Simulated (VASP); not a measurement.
# MnAs (F-43m) in VASP: single point with PBE

Aim: the single point of MnAs with PBE.

All numbers are computed with VASP 6.6.1; they aren't measurements. Logs are shortened: lines on timing, memory, paths and dates and some standing lists are left out, and cuts for length are marked.

**1. The cell of the first run**

It takes space group F-43m (No. 216, cubic). The conventional cell has a = 5.919 Å, b = 5.919 Å, c = 5.919 Å, α = 90.00°, β = 90.00°, γ = 90.00°. Mn (site symmetry -43m) has 4 As at 2.56 Å within 3.4 Å. As (site symmetry -43m) has 4 Mn at 2.56 Å within 3.4 Å.

**2. Single point, PBE, collinear spin, ferromagnetic start**

Input file INCAR:

```
SYSTEM = MnAs
ALGO = Normal
EDIFF = 1E-6
ENCUT = 520
GGA = PE
ISIF = 2
ISMEAR = 0
ISPIN = 2
LASPH = .True.
LCHARG = .False.
LMAXMIX = 4
LORBIT = 11
LREAL = .False.
LWAVE = .False.
MAGMOM = 4 0
NBANDS = 20
NELM = 150
PREC = Accurate
SIGMA = 0.1
```

Input file KPOINTS:

```
k-points
0
Gamma
  6 6 6
  0 0 0
```

Input file POSCAR:

```
MnAs
1.0
    0.0000000000      2.9592602887      2.9592602887
    2.9592602887      0.0000000000      2.9592602887
    2.9592602887      2.9592602887      0.0000000000
Mn As
1 1
Direct
    0.0000000000      0.0000000000      0.0000000000
    0.7500000000      0.7500000000      0.7500000000
```

Potentials or basis: VASP PAW PBE potentials, release 64 (Mn_pv, As).

Run with:

```bash
> cat potpaw_PBE.64/Mn_pv/POTCAR potpaw_PBE.64/As/POTCAR > POTCAR
> mpirun -np 1 vasp_std > vasp.out
```

OUTCAR:

```text
SYSTEM = MnAs
   EDIFF = 1E-6
   ENCUT = 520
   GGA = PE
   ISIF = 2
   ISMEAR = 0
   ISPIN = 2
   LASPH = .True.
   LORBIT = 11
   LREAL = .False.
   NELM = 150
   PREC = Accurate

 ion  position               nearest neighbor table
   1  0.000  0.000  0.000-   2 2.56   2 2.56   2 2.56   2 2.56
   2  0.750  0.750  0.750-   1 2.56   1 2.56   1 2.56   1 2.56

  LATTYP: Found a face centered cubic cell.
 ALAT       =     5.9185205774

  Lattice vectors:

 A1 = (   0.0000000000,   2.9592602887,   2.9592602887)
 A2 = (   2.9592602887,   0.0000000000,   2.9592602887)
 A3 = (   2.9592602887,   2.9592602887,   0.0000000000)

Analysis of symmetry for initial positions (statically):
=====================================================================
 Subroutine PRICEL returns:
 Original cell was already a primitive cell.

 Routine SETGRP: Setting up the symmetry group for a
 face centered cubic supercell.

 Subroutine GETGRP returns: Found 24 space group operations
 (whereof 24 operations were pure point group operations)
 out of a pool of 48 trial point group operations.

The static configuration has the point symmetry T_d .

Analysis of symmetry for dynamics (positions and initial velocities):
=====================================================================
 Subroutine PRICEL returns:
 Original cell was already a primitive cell.

 Routine SETGRP: Setting up the symmetry group for a
 face centered cubic supercell.

 Subroutine GETGRP returns: Found 24 space group operations
 (whereof 24 operations were pure point group operations)
 out of a pool of 48 trial point group operations.

The dynamic configuration has the point symmetry T_d .

Analysis of structural, dynamic, and magnetic symmetry:
=====================================================================
 Subroutine PRICEL returns:
 Original cell was already a primitive cell.

 Routine SETGRP: Setting up the symmetry group for a
 face centered cubic supercell.

 Subroutine GETGRP returns: Found 24 space group operations
 (whereof 24 operations were pure point group operations)
 out of a pool of 48 trial point group operations.

The overall configuration has the point symmetry T_d .

 Subroutine INISYM returns: Found 24 space group operations
 (whereof 24 operations are pure point group operations),
[... 104 lines left out ...]
   IALGO  =     38    algorithm
   IMIX   =      4    mixing-type and parameters
     AMIX     =   0.40;   BMIX     =  1.00
     AMIX_MAG =   1.60;   BMIX_MAG =  1.00
  volume/ion in A,a.u.               =      25.91       174.88
  Fermi-wavevector in a.u.,A,eV,Ry     =   1.150728  2.174560 18.016479  1.324174
  Thomas-Fermi vector in A             =   2.287390
   LORBIT       =     11    0 simple, 1 ext, 2 COOP (PROOUT), +10 PAW based schemes
   GGA     = PE    functional components
   LHFCALC =     F    Hartree Fock is set to
   AEXX    =    0.0000 exact exchange contribution
   IVDW    =     0    specifies the selected vdW correction
   LEPSILON=     F    determine dielectric tensor
   LRPA    =     F    only Hartree local field effects (RPA)
 spin polarized calculation
 Gauss-broadening in eV      SIGMA  =   0.10
  energy-cutoff  :      520.00
  volume of cell :       51.83
 maximum number of plane-waves:      1411
   NGX = 15   NGY = 15   NGZ = 15

 number of electron      17.9999994 magnetization       3.9996232

 Free energy of the ion-electron system (eV)
  ---------------------------------------------------
  ext. energy  EPLUGINS =         0.00000000
  ---------------------------------------------------
  free energy    TOTEN  =       -13.22240193 eV

  energy without entropy =      -13.21869054  energy(sigma->0) =      -13.22054623

 E-fermi :   2.8469     XC(G=0):  -8.9783

 val. band max:        2.6483560451   @ k =   0.5000   0.1667   0.0000
 cond. band min:       2.8597346676   @ k =  -0.3333   0.3333   0.0000
 fundamental gap:      0.2113786225
 Fermi energy:         2.8469325763

 spin component 1

 k-point     1 :       0.0000    0.0000    0.0000
  band No.  band energies     occupation
      1     -47.6317      1.00000
      2     -47.6317      1.00000
      3     -47.6317      1.00000
      4      -8.1392      1.00000
      5      -0.7992      1.00000
      6      -0.7992      1.00000
[... 344 lines left out ...]
      6      -0.4490      1.00000
[... 12 lines left out ...]
     19      16.6188      0.00000
     20      16.7462      0.00000
 Fermi energy:         2.8469325763

 spin component 2

 k-point     1 :       0.0000    0.0000    0.0000
  band No.  band energies     occupation
      1     -43.4729      1.00000
      2     -43.4729      1.00000
      3     -43.4729      1.00000
      4      -8.1960      1.00000
      5       1.1460      1.00000
      6       1.1460      1.00000
[... 357 lines left out ...]
     19      16.8816      0.00000
     20      17.0432      0.00000

------------------------ aborting loop because EDIFF is reached ----------------------------------------

  FORCE on cell =-STRESS in cart. coord.  units (eV):
  Direction    XX          YY          ZZ          XY          YZ          ZX
  --------------------------------------------------------------------------------------
  -------------------------------------------------------------------------------------
  Total       -1.6399296     -1.6399296     -1.6399296     -0.0000000     -0.0000000     -0.0000000
  in kB      -50.6939677    -50.6939677    -50.6939677     -0.0000000     -0.0000000     -0.0000000
  external PRESSURE =     -50.6939677 kB  Pullay stress =       0.0000000 kB

 VOLUME and BASIS-vectors are now :
 -----------------------------------------------------------------------------
  energy-cutoff  :      520.00
  volume of cell :       51.83
      direct lattice vectors                 reciprocal lattice vectors
     0.000000000  2.959260289  2.959260289    -0.168961143  0.168961143  0.168961143
     2.959260289  0.000000000  2.959260289     0.168961143 -0.168961143  0.168961143
     2.959260289  2.959260289  0.000000000     0.168961143  0.168961143 -0.168961143

 POSITION                                       TOTAL-FORCE (eV/Angst)
 -----------------------------------------------------------------------------------
      0.00000      0.00000      0.00000        -0.000000     -0.000000     -0.000000
      4.43889      4.43889      4.43889         0.000000      0.000000      0.000000
 -----------------------------------------------------------------------------------
    total drift:                                0.000000      0.000000      0.000000

  FREE ENERGIE OF THE ION-ELECTRON SYSTEM (eV)
  ---------------------------------------------------
  free  energy   TOTEN  =       -13.2224019309 eV

  energy  without entropy=      -13.2186905370  energy(sigma->0) =      -13.22054623

 total charge

# of ion       s       p       d       tot
------------------------------------------
    1        0.303   6.183   4.887  11.373
    2        1.229   1.512   0.022   2.762
--------------------------------------------------
tot          1.531   7.695   4.909  14.135

 magnetization (x)

# of ion       s       p       d       tot
------------------------------------------
    1        0.059   0.038   3.831   3.928
    2        0.002  -0.197   0.013  -0.182
--------------------------------------------------
tot          0.061  -0.160   3.844   3.746
```

OSZICAR:

```text
N       E                     dE             d eps       ncg     rms          rms(c)
DAV:   1     0.125391831219E+03    0.12539E+03   -0.98349E+03  1352   0.871E+02
DAV:   2    -0.901326601231E+01   -0.13441E+03   -0.12664E+03  1328   0.245E+02
DAV:   3    -0.149169694876E+02   -0.59037E+01   -0.58388E+01  1476   0.561E+01
DAV:   4    -0.149883588806E+02   -0.71389E-01   -0.71368E-01  1436   0.627E+00
DAV:   5    -0.149895511404E+02   -0.11923E-02   -0.11922E-02  1420   0.823E-01    0.110E+01
DAV:   6    -0.155844300352E+02   -0.59488E+00   -0.11613E+01  1420   0.408E+01    0.207E+01
DAV:   7    -0.131950543301E+02    0.23894E+01   -0.69049E+00  1412   0.309E+01    0.671E+00
DAV:   8    -0.132343210271E+02   -0.39267E-01   -0.22800E-01  1372   0.419E+00    0.324E+00
DAV:   9    -0.131984462365E+02    0.35875E-01   -0.24963E-01  1396   0.568E+00    0.231E+00
DAV:  10    -0.132176559786E+02   -0.19210E-01   -0.42767E-02  1364   0.128E+00    0.158E+00
DAV:  11    -0.132218786587E+02   -0.42227E-02   -0.74951E-03  1428   0.101E+00    0.632E-01
DAV:  12    -0.132222796544E+02   -0.40100E-03   -0.44333E-03  1508   0.672E-01    0.101E-01
DAV:  13    -0.132223927257E+02   -0.11307E-03   -0.64065E-04  1428   0.139E-01    0.461E-02
DAV:  14    -0.132224033871E+02   -0.10661E-04   -0.15289E-05  1392   0.275E-02    0.222E-02
DAV:  15    -0.132224019428E+02    0.14444E-05   -0.74715E-06  1412   0.272E-02    0.977E-03
DAV:  16    -0.132224019309E+02    0.11890E-07   -0.97278E-07  1172   0.894E-03
   1 F= -.13222402E+02 E0= -.13220546E+02  d E =-.371139E-02  mag=     3.9997
```

stdout:

```text
POSCAR found type information on POSCAR MnAs
 POSCAR found :  2 types and       2 ions
 scaLAPACK will be used
 LDA part: xc-table for (Slater+PW92), standard interpolation
 POSCAR, INCAR and KPOINTS ok, starting setup
 FFT: planning ... GRIDC
 FFT: planning ... GRID_SOFT
 FFT: planning ... GRID
 WAVECAR not read
 entering main loop
```

Run time: 19 s. Hardware: 1 thread of AMD EPYC 9R45 (Zen 5), shared host; peak memory 0.18 GiB.

Results:

```
Free energy                                           : -13.2224 eV
Pressure                                              : -5.1 GPa
Band gap on the k mesh                                : zero (filled and empty bands overlap)
Net moment                                            : 4.00 μB per cell
Site moments                                          : Mn +3.93; As -0.18 μB
Valence electrons inside the program's atomic spheres : Mn 11.37; As 2.76
```

Caveat: a cell with one magnetic atom can't hold antiferromagnetic order, which such compounds often take.
